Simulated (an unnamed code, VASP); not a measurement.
# One calculation of ZnO, two programs

```
Zn O
1.0
    -0.05292    2.13377    2.13377
     2.13377   -0.05292    2.13377
     2.08085    2.08085    0.00000
Zn O
1 1
Direct
  0.00000 0.00000 0.00000
  0.50000 0.50000 0.50000
```

Change from the starting cell: shear_xy strain -5.0%.

Alike in both runs: task single point; functional PBE; k mesh 10 × 10 × 10; occupations fermi-dirac, width 0.02 eV; no spin polarisation.

|  | VASP | unnamed code |
| --- | --- | --- |
| version | VASP 6.6.1 | unnamed code |
| potentials or method | VASP PAW PBE potentials, release 64 (Zn, O_h) | plane waves, PAW |
| plane-wave cutoff (eV) | 1340 | 420 |
| valence electrons in the cell | 18 | 18 |

VASP gave:

| Quantity | Value |
| --- | --- |
| gap on the k mesh at the Fermi level (eV) | 0.87 |
| pressure (GPa) | 9.0 |
| traceless stress, the component that is largest in VASP (GPa) | 4.11 |

Task: What did the unnamed code give for the same quantities?

Result: gap on the k mesh at the Fermi level (eV): 0.90; pressure (GPa): 8.0; traceless stress, the component that is largest in VASP (GPa): 4.18.

Time and hardware:

- unnamed code: 1.6 s of wall time on 4 threads of an Arm Neoverse N1, started by `dft run input.yaml --threads 4 --pin off --max-ram 3686MiB --backend cpu --events-out ev --progress --plain --runs-dir out`.

Each run was timed once on a host shared with other jobs, which can slow it. A run may also have computed things that aren't shown. The unnamed code was a development build.
